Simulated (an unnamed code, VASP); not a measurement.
# CdTe: VASP beside the unnamed code

The input INCAR:

```
PREC     = Accurate       # precision mode
ENCUT    = 520            # plane-wave cutoff, eV
EDIFF    = 1E-6           # SCF threshold, eV
ISMEAR   = -1             # smearing method
SIGMA    = 0.02           # smearing width, eV
LREAL    = F              # projectors in reciprocal space
LASPH    = T              # aspherical terms in the spheres
NELM     = 60             # most SCF steps
ALGO     = Normal         # electronic algorithm
ISIF     = 2              # what is computed and relaxed
LWAVE    = F              # write WAVECAR
LCHARG   = F              # write CHGCAR
NBANDS   = 36             # bands
```

Contents of KPOINTS:

```
regular mesh
0
Gamma
  7 5 1
```

File POSCAR:

```
CdTe
1.0
    4.5307043190      0.0000000000      0.0000000000
    0.0000000000      6.4073834950      0.0000000000
    0.0000000000      0.0000000000     20.5307000000
Cd Te
3 3
Direct
    0.2500000000      0.0832999891      0.4147157937
    0.7500000000      0.6718274177      0.5000008525
    0.2500000000      0.0833118585      0.5852837906
    0.7500000000      0.8747078984      0.3805268507
    0.2500000000      0.4121348113      0.4999983696
    0.7500000000      0.8747180249      0.6194743428
```

Input for the unnamed code:

```yaml
crystal:
  lattice:
    - [4.530704319, 0.0, 0.0]
    - [0.0, 6.407383495, 0.0]
    - [0.0, 0.0, 20.5307]
  atoms:
    - { symbol: Cd, position: [0.25, 0.0832999891, 0.4147157937] }
    - { symbol: Te, position: [0.75, 0.8747078984, 0.3805268507] }
    - { symbol: Cd, position: [0.75, 0.6718274177, 0.5000008525] }
    - { symbol: Te, position: [0.25, 0.4121348113, 0.4999983696] }
    - { symbol: Cd, position: [0.25, 0.0833118585, 0.5852837906] }
    - { symbol: Te, position: [0.75, 0.8747180249, 0.6194743428] }
kpoints:
  mp_grid: { grid: [7, 5, 1] }
scf:
  occupations: { method: fermi_dirac, width: 0.02 }
hamiltonian:
  xc: lda
  pseudopotentials: { kind: paw }
output:
  forces: true
  stress: true
  eigenvalues: true
  core_levels:
    shells: { Cd: ["3d"] }
    counted_from: conduction_bottom
    add_spin: false
```

Alike in both runs: task single point; functional LDA; k mesh 7 × 5 × 1; occupations fermi-dirac, width 0.02 eV; no spin polarisation.

|  | VASP | unnamed code |
| --- | --- | --- |
| version | VASP 6.6.1 | unnamed code |
| potentials or method | VASP PAW LDA potentials, release 64 (Cd, Te) | PAW with the unnamed code's default frozen-core files, scalar-relativistic |
| plane-wave cutoff (eV) | 520 | 420 |
| valence electrons in the cell | 54 | 108 |

|  | VASP | unnamed code | unnamed code less VASP |
| --- | --- | --- | --- |
| gap on the k mesh at the Fermi level (eV) | 1.47 | 1.46 | -0.014 |
| rms of the force components (eV/Å) | 0.024 | 0.003 | -0.0202 |

LDA's correlation is that of Perdew and Zunger in VASP and of Perdew and Wang (1992) in the unnamed code. VASP's potentials hold 54 valence electrons a cell and the unnamed code's 108, so a difference there can come from the potentials and not from the codes. The unnamed code's warnings: structure snapped to symmetry.

Spin-orbit coupling is off throughout.

How long it took:

|  | VASP | unnamed code |
| --- | --- | --- |
| wall time | not given | 60 s |
| run on | 1 core | 2 threads |
| processor | Intel Xeon 6975P-C (Granite Rapids) | Intel Xeon Platinum 8488C (Sapphire Rapids) |
| launch command | `mpirun -np 1 vasp_std > vasp.out` | `dft run input.yaml --threads 2 --pin off --max-ram 4096MiB --backend cpu --events-out ev --progress --plain --runs-dir out` |

Each time is that of a single run on a host shared with other jobs, which can slow it. A time includes anything else that the run computed. The unnamed code was a development build.
